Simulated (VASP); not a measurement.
# CdS (P6_3mc) in VASP: elastic constants with PBEsol+D4

Aim: the elastic constants of CdS with PBEsol+D4.

Everything below comes from runs of VASP 6.6.1. Logs are shortened: lines on timing, memory, paths and dates and some standing lists are left out, and cuts for length are marked.

## Step 1: The cell of the first run

The structure is hexagonal, space group P6_3mc (No. 186). The conventional cell has a = 4.150 Å, b = 4.150 Å, c = 6.737 Å, α = 90.00°, β = 90.00°, γ = 120.00°. Cd (site symmetry 3m) has 4 S at 2.53 to 2.54 Å within 3.3 Å. Within 3.3 Å of S (site symmetry 3m) lie 4 Cd at 2.53 to 2.54 Å.

## Step 2: Elastic constants, PBEsol+D4

INCAR

```
ALGO = Normal
EDIFF = 1E-8
ENCUT = 500
GGA = PS
GGA_COMPAT = False
IBRION = 6
ISIF = 3
ISMEAR = -1
IVDW = 13
LASPH = True
LCHARG = False
LREAL = False
LWAVE = False
NELM = 120
NFREE = 2
NSW = 1
POTIM = 0.015
PREC = Accurate
SIGMA = 0.01
```

KPOINTS

```
k-points
0
Gamma
  7 7 4
```

POSCAR

```
CdS
1.0
    4.1500000000      0.0000000000      0.0000000000
   -2.0750000000      3.5940054257      0.0000000000
    0.0000000000      0.0000000000      6.7370000000
Cd S
2 2
Direct
    0.6666666667      0.3333333333      0.5000000000
    0.3333333333      0.6666666667      0.0000000000
    0.6666666667      0.3333333333      0.8750000000
    0.3333333333      0.6666666667      0.3750000000
```

Potentials or basis: VASP PAW PBE potentials, release 64 (Cd, S).

Launch:

```console
cat potpaw_PBE.64/Cd/POTCAR potpaw_PBE.64/S/POTCAR > POTCAR
mpirun -np 1 vasp_std > vasp.out
```

OUTCAR:

```text
EDIFF = 1E-8
   ENCUT = 500
   GGA = PS
   IBRION = 6
   ISIF = 3
   ISMEAR = -1
   IVDW = 13
   LASPH = True
   LREAL = False
   NELM = 120
   NFREE = 2
   NSW = 1
   POTIM = 0.015
   PREC = Accurate

 ion  position               nearest neighbor table
   1  0.667  0.333  0.500-   3 2.53   4 2.54   4 2.54   4 2.54
   2  0.333  0.667  0.000-   4 2.53   3 2.54   3 2.54   3 2.54
   3  0.667  0.333  0.875-   1 2.53   2 2.54   2 2.54   2 2.54
   4  0.333  0.667  0.375-   2 2.53   1 2.54   1 2.54   1 2.54

  LATTYP: Found a hexagonal cell.
 ALAT       =     4.1500000000
 C/A-ratio  =     1.6233734940

  Lattice vectors:

 A1 = (   4.1500000000,   0.0000000000,   0.0000000000)
 A2 = (  -2.0750000000,   3.5940054257,   0.0000000000)
 A3 = (   0.0000000000,   0.0000000000,   6.7370000000)

Analysis of symmetry for initial positions (statically):
=====================================================================
 Subroutine PRICEL returns:
 Original cell was already a primitive cell.

 Routine SETGRP: Setting up the symmetry group for a
 hexagonal supercell.

 Subroutine GETGRP returns: Found 12 space group operations
 (whereof  6 operations were pure point group operations)
 out of a pool of 24 trial point group operations.

The static configuration has the point symmetry C_3v.
 The point group associated with its full space group is C_6v.

Analysis of symmetry for dynamics (positions and initial velocities):
=====================================================================
 Subroutine PRICEL returns:
 Original cell was already a primitive cell.

 Routine SETGRP: Setting up the symmetry group for a
 hexagonal supercell.

 Subroutine GETGRP returns: Found 12 space group operations
 (whereof  6 operations were pure point group operations)
 out of a pool of 24 trial point group operations.

The dynamic configuration has the point symmetry C_3v.
 The point group associated with its full space group is C_6v.

 Subroutine INISYM returns: Found 12 space group operations
 (whereof  6 operations are pure point group operations),
 and found     1 'primitive' translations

----------------------------------------------------------------------------------------

                                     Primitive cell

  volume of cell :     100.4832

  direct lattice vectors                    reciprocal lattice vectors
     4.150000000  0.000000000  0.000000000     0.240963855  0.139120547  0.000000000
    -2.075000000  3.594005426  0.000000000     0.000000000  0.278241094  0.000000000
     0.000000000  0.000000000  6.737000000     0.000000000  0.000000000  0.148434021

  length of vectors
     4.150000000  4.150000000  6.737000000     0.278241094  0.278241094  0.148434021

  position of ions in fractional coordinates (direct lattice)
     0.666666667  0.333333333  0.500000000
     0.333333333  0.666666667  0.000000000
     0.666666667  0.333333333  0.875000000
     0.333333333  0.666666667  0.375000000

  ion indices of the primitive-cell ions
   primitive index   ion index
                 1           1
                 2           2
                 3           3
                 4           4

----------------------------------------------------------------------------------------

 KPOINTS: k-points

Automatic generation of k-mesh.
[... 85 lines left out ...]
     AMIX_MAG =   1.60;   BMIX_MAG =  1.00
  volume/ion in A,a.u.               =      25.12       169.52
  Fermi-wavevector in a.u.,A,eV,Ry     =   1.162727  2.197236 18.394190  1.351935
  Thomas-Fermi vector in A             =   2.299285
   LORBIT       =      0    0 simple, 1 ext, 2 COOP (PROOUT), +10 PAW based schemes
   GGA     = PS    functional components
   LHFCALC =     F    Hartree Fock is set to
   AEXX    =    0.0000 exact exchange contribution
   IVDW    =    13    specifies the selected vdW correction
   LEPSILON=     F    determine dielectric tensor
   LRPA    =     F    only Hartree local field effects (RPA)
 finite differences with symmetry
 non-spin polarized calculation
  energy-cutoff  :      500.00
  volume of cell :      100.48
 maximum number of plane-waves:      2573
 NGX is ok and might be reduce to    30
   NGX = 15   NGY = 15   NGZ = 25

--------------------------------------- Ionic step        1  -------------------------------------------

 number of electron      35.9999973 magnetization

 Free energy of the ion-electron system (eV)
  ---------------------------------------------------
  ext. energy  EPLUGINS =         0.00000000
  ---------------------------------------------------
  free energy    TOTEN  =       -13.62987482 eV

  energy without entropy =      -13.62987482  energy(sigma->0) =      -13.62987482

------------------------ aborting loop because EDIFF is reached ----------------------------------------

  DFT-D4 for vdW energy calculation

  Edisp (eV):   -0.73067
[... 111 lines left out ...]
  FREE ENERGIE OF THE ION-ELECTRON SYSTEM (eV)
  ---------------------------------------------------
  free  energy   TOTEN  =       -14.3707911974 eV

  energy  without entropy=      -14.3707911974  energy(sigma->0) =      -14.37079120

[... ionic steps 4 to 18 ...]

--------------------------------------- Ionic step       19  -------------------------------------------

 number of electron      35.9999974 magnetization

------------------------ aborting loop because EDIFF is reached ----------------------------------------
[... 79 lines left out ...]
--------------------------------------- Ionic step       21  -------------------------------------------

 number of electron      35.9999973 magnetization

 Free energy of the ion-electron system (eV)
  ---------------------------------------------------
  ext. energy  EPLUGINS =         0.00000000
  ---------------------------------------------------
  free energy    TOTEN  =       -13.62801471 eV

  energy without entropy =      -13.62801471  energy(sigma->0) =      -13.62801471

 E-fermi :   1.3361     XC(G=0):  -9.3114

 val. band max:        1.1049429651   @ k =   0.0000   0.0000   0.0000
 cond. band min:       2.1619586949   @ k =   0.0000   0.0000   0.0000
 fundamental gap:      1.0570157298
 Fermi energy:         1.3360659925

 k-point     1 :       0.0000    0.0000    0.0000
  band No.  band energies     occupation
      1     -11.2078      2.00000
      2     -10.7682      2.00000
      3      -6.5764      2.00000
      4      -6.5444      2.00000
      5      -6.5444      2.00000
      6      -6.4559      2.00000
[... 589 lines left out ...]
     21       6.9872      0.00000
     22       7.0071      0.00000

 [... further k-points ...]

------------------------ aborting loop because EDIFF is reached ----------------------------------------

  DFT-D4 for vdW energy calculation

  Edisp (eV):   -0.73067
[... 27 lines left out ...]
  FREE ENERGIE OF THE ION-ELECTRON SYSTEM (eV)
  ---------------------------------------------------
  free  energy   TOTEN  =       -14.3586882094 eV

  energy  without entropy=      -14.3586882094  energy(sigma->0) =      -14.35868821

 INTERNAL STRAIN TENSORS FROM STRAINED CELLS
 ============================================

 INTERNAL STRAIN TENSOR FOR ION    1 for displacements in x,y,z  (eV/Angst):
          X           Y           Z          XY          YZ          ZX
  --------------------------------------------------------------------------------
  x     0.00000     0.00000    -0.00000     4.92063    -0.00000    -3.66089
  y     4.93324    -4.94083    -0.00000     0.00003    -3.59339     0.00003
  z    -3.56264    -3.56794     7.76714     0.00036    -0.00086    -0.00001

 INTERNAL STRAIN TENSORS FROM DISPLACED ATOMS
 ============================================

 INTERNAL STRAIN TENSOR FOR ION    1 for displacements in x,y,z  (eV/Angst):
          X           Y           Z          XY          YZ          ZX
  --------------------------------------------------------------------------------
  x     0.00000     0.00000     0.00000     4.90838     0.00000    -3.67347
  y     4.90838    -4.90838     0.00000    -0.00000    -3.67347    -0.00000
  z    -3.54638    -3.54638     7.65658     0.00000     0.00000     0.00000

 INTERNAL STRAIN TENSOR FOR ION    4 for displacements in x,y,z  (eV/Angst):
          X           Y           Z          XY          YZ          ZX
  --------------------------------------------------------------------------------
  x     0.00000     0.00000     0.00000    -6.20577     0.00000     3.65835
  y    -6.20577     6.20577     0.00000    -0.00000     3.65835    -0.00000
  z     3.54301     3.54301    -7.64981     0.00000     0.00000     0.00000

 Eigenvectors and eigenvalues of the dynamical matrix
 ----------------------------------------------------

   1 f  =    8.900467 THz    55.923284 2PiTHz  296.887623 cm-1    36.809357 meV
             X         Y         Z           dx          dy          dz
      2.075000  1.198002  3.368500    -0.000000   -0.000000    0.122483
     -0.000000  2.396004  0.000000     0.000000    0.000000   -0.122483
      2.075000  1.198002  5.894875    -0.000000   -0.000000   -0.696418
     -0.000000  2.396004  2.526375     0.000000    0.000000    0.696418
[... 71 lines left out ...]
  12 f/i=    0.008305 THz     0.052184 2PiTHz    0.277037 cm-1     0.034348 meV
             X         Y         Z           dx          dy          dz
      2.075000  1.198002  3.368500     0.000000   -0.000000   -0.624118
     -0.000000  2.396004  0.000000     0.000000   -0.000000   -0.624118
      2.075000  1.198002  5.894875     0.000000   -0.000000   -0.332380
     -0.000000  2.396004  2.526375     0.000000   -0.000000   -0.332380

--------------------------------------------------------------------------------------------------------

 ELASTIC MODULI CONTR FROM IONIC RELAXATION (kBar)
 Direction    XX          YY          ZZ          XY          YZ          ZX
 --------------------------------------------------------------------------------
 XX        -293.9441    131.2993    175.5798     -0.0000     -0.0000     -0.0000
 YY         131.2993   -293.9441    175.5798      0.0000      0.0000      0.0000
 ZZ         175.5798    175.5798   -379.0869      0.0000     -0.0000     -0.0000
 XY          -0.0000      0.0000      0.0000   -212.6217     -0.0000      0.0000
 YZ          -0.0000      0.0000     -0.0000     -0.0000    -89.4758     -0.0000
 ZX          -0.0000      0.0000     -0.0000     -0.0000     -0.0000    -89.4758
 --------------------------------------------------------------------------------

 TOTAL ELASTIC MODULI (kBar)
 Direction    XX          YY          ZZ          XY          YZ          ZX
 --------------------------------------------------------------------------------
 XX         829.7268    486.0629    415.0716     -0.0000     -0.0000     -0.0000
 YY         486.0629    829.7268    415.0716      0.0000      0.0000      0.0000
 ZZ         415.0716    415.0716    940.4885      0.0000     -0.0000     -0.0000
 XY          -0.0000      0.0000      0.0000    171.8319     -0.0000      0.0000
 YZ          -0.0000      0.0000     -0.0000     -0.0000    152.0284     -0.0000
 ZX          -0.0000      0.0000     -0.0000     -0.0000     -0.0000    152.0283
 --------------------------------------------------------------------------------
```

Wall time 21 min (1 thread of Intel Xeon Platinum 8375C at 2.90GHz (Ice Lake), shared host); peak memory 0.42 GiB.

Results:

| Item | Value |
| --- | --- |
| Voigt bulk modulus | 56 GPa |
| Highest phonon frequency at Γ, LO-TO splitting left out | 297 cm⁻¹ |
| Dispersion energy per atom | -0.183 eV |

Phonon frequencies in cm⁻¹ (negative: imaginary):
| q point | frequencies |
| --- | --- |
| (0.000, 0.000, 0.000) | 0 0 0 39 39 133 229 229 232 242 242 297 |

Elastic tensor in Voigt notation (GPa, in the Cartesian axes of the cell as first typed):
```
81 47 40  0  0  0
47 81 40  0  0  0
40 40 93  0  0  0
 0  0  0 15  0  0
 0  0  0  0 15  0
 0  0  0  0  0 17
```

Clamped-ion elastic tensor (GPa):
```
110  34  22   0   0   0
 34 110  22   0   0   0
 22  22 131   0   0   0
  0   0   0  24   0   0
  0   0   0   0  24   0
  0   0   0   0   0  38
```

On the elastic constants: the pressures along x, y and z are −1.9, −1.9 and −1.3 GPa, from OUTCAR's first "in kB" line. VASP's IBRION = 6 tables leave the pressure out of the nine constants of the upper-left block (C11, C12, …, C33). This is a convention, and it matters only for a stressed cell: the moduli and the test of stability need the slopes of stress against strain, which include it. So each of those nine had the mean of the pressures along its two axes added, and the others, such as C44, are unchanged. For a stress that isn't hydrostatic this is approximate, and the constants may still be off by about 0.61 GPa. That makes C11 81 GPa in place of 83, and the Voigt bulk modulus 56 GPa in place of 58. The table in the OUTCAR excerpt is as VASP printed it.

Caveat: the cell is under stress, which shifts elastic constants; the PAW data sets were made with another functional, which shifts forces and pressure a little.
